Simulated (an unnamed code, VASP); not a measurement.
Two plane-wave programs on TaW2

```
Ta W
1.0
     4.75401    0.00000    0.00000
    -2.37701    4.11709    0.00000
     0.00000    0.00000    5.25460
Ta W
2 4
Cartesian
  0.0000 2.7447 1.3137
  2.3770 1.3724 3.9410
  0.0000 0.0000 0.0000
  0.0000 0.0000 2.6273
  0.0000 2.7447 3.9410
  2.3770 1.3724 1.3137
```

Change from the starting cell: species swapped into the Sc2In type (P6_3/mmc, No. 194).

Alike in both runs: functional PBE; k mesh 6 × 6 × 4; occupations gaussian, width 0.1 eV; no spin polarisation.

The unnamed code relaxed the structure, and its values are those at the end. VASP's run is a single point on that final structure, the one shown.

```csv
,VASP,unnamed code
version,VASP 6.6.1,unnamed code
potentials or method,"VASP PAW PBE potentials, release 64 (Ta_pv, W_sv)","scalar-relativistic, plane waves, PAW"
plane-wave cutoff (eV),520,420
valence electrons in the cell,78,82
```

```tsv
	VASP	unnamed code	unnamed code less VASP
gap on the k mesh at the Fermi level (eV)	none	none	-
pressure (GPa)	0.6	0.3	-0.35
```

A gap of «none» marks a metal or a gap that the smearing closes. VASP's potentials hold 78 valence electrons a cell and the unnamed code's 82, so a difference there can come from the potentials and not from the codes.

Neither program's run includes spin-orbit coupling.

Cost of the runs:

|  | unnamed code | VASP |
| --- | --- | --- |
| wall time | 89 s | not given |
| run on | 1 thread | 1 core |
| processor | AMD EPYC (Zen 3) | AMD EPYC 9R45 (Zen 5) |
| launch command | `dft run input.yaml --threads 1 --pin off --max-ram 2560MiB --backend cpu --events-out ev --progress --plain --runs-dir out` | `mpirun -np 1 vasp_std > vasp.out` |

Each time is that of a single run on a host shared with other jobs, which can slow it. The unnamed code's time covers its whole relaxation, of 6 steps. The unnamed code was a development build. These times show the scale of the cost.
